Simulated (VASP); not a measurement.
Set up this calculation in VASP 6.6.1, as the native input.

```yaml
Task: single point
Functional: PBE
Potentials_or_basis: VASP PAW PBE potentials, release 64 (C)
Cutoff: 520 eV
k_mesh: 15 × 15 × 1
Occupations: gaussian, width 0.05 eV
Spin: no spin polarisation
Dipole_correction: yes
Further_INCAR_settings: ALGO = Normal; EDIFF = 1e-06; NBANDS = 11; NELMDL = -8
```

The structure of C lies in POSCAR:

```
C
1.0
    2.4700000000      0.0000000000      0.0000000000
   -1.2350000000      2.1390827470      0.0000000000
    0.0000000000      0.0000000000     20.0000902780
C
2
Direct
    0.0000000000      0.0000000000      0.4999988715
    0.6666666667      0.3333333333      0.5000011285
```

The input as run:

INCAR

```
PREC = Accurate
ENCUT = 520
EDIFF = 1E-6
ISMEAR = 0
SIGMA = 0.05
LREAL = False
LASPH = True
NELM = 120
ALGO = Normal
ISIF = 2
LWAVE = False
LCHARG = True
LDIPOL = True
IDIPOL = 3
DIPOL = 0.5 0.5 0.500
GGA = PE
LELF = True
LVHAR = True
LVACPOTAV = True
NBANDS = 11
GGA_COMPAT = False
NELMDL = -8
```

KPOINTS

```
regular mesh
0
Gamma
  15 15 1
```

Potentials or basis: VASP PAW PBE potentials, release 64 (C).

The run is started by

```bash
$ cat potpaw_PBE.64/C/POTCAR > POTCAR
$ mpirun -np 1 vasp_std > vasp.out
```

Results of the run:

```
Band gap on the k mesh : zero (filled and empty bands touch)
```

It took 32 s on 1 thread of Intel Xeon 8481C, on a shared host, peak memory 0.2 GiB.
